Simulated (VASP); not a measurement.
Wanted: the native input for a VASP 6.6.1 run.

| Quantity | Value |
| --- | --- |
| Task | single point |
| Functional | PBEsol |
| Potentials or basis | VASP PAW PBE potentials, release 64 (Ti_sv, Si) |
| Cutoff | 500 eV |
| k mesh | 14 × 14 × 14 |
| Occupations | fermi-dirac, width 0.15 eV |
| Spin | no spin polarisation |
| Dipole correction | no |
| Further INCAR settings | ALGO = Normal; EDIFF = 1e-06; NBANDS = 15 |

The structure of TiSi lies in POSCAR:

```
TiSi
1.0
    0.0000000000      2.5621000000      2.5621000000
    2.5621000000      0.0000000000      2.5621000000
    2.5621000000      2.5621000000      0.0000000000
Ti Si
1 1
Direct
    0.0000000000      0.0000000000      0.0000000000
    0.5000000000      0.5000000000      0.5000000000
```

One way to write it, as run:

INCAR

```
SYSTEM = TiSi
ALGO = Normal
EDIFF = 1E-6
ENCUT = 500
GGA = PS
GGA_COMPAT = .FALSE.
ISIF = 2
ISMEAR = -1
LASPH = .TRUE.
LCHARG = .TRUE.
LELF = .TRUE.
LREAL = .FALSE.
LVHAR = .TRUE.
LWAVE = .FALSE.
NBANDS = 15
NELM = 120
PREC = Accurate
SIGMA = 0.15
```

KPOINTS

```
k-points
0
G
  14 14 14
  0 0 0
```

Potentials or basis: VASP PAW PBE potentials, release 64 (Ti_sv, Si).

Command:

```bash
$ cat potpaw_PBE.64/Ti_sv/POTCAR potpaw_PBE.64/Si/POTCAR > POTCAR
$ mpirun -np 1 vasp_std > vasp.out
```

Results of the run:

```yaml
Pressure: -5.5 GPa
Band_gap_on_the_k_mesh: zero (bands 8 and 9 overlap by 0.50 eV)
```

Caveat: the cell stands under tension; the PAW data sets were made with another functional, which shifts forces and pressure a little.

It took 65 s on 1 thread of Intel Xeon 8481C (shared host), peak memory 0.19 GiB.
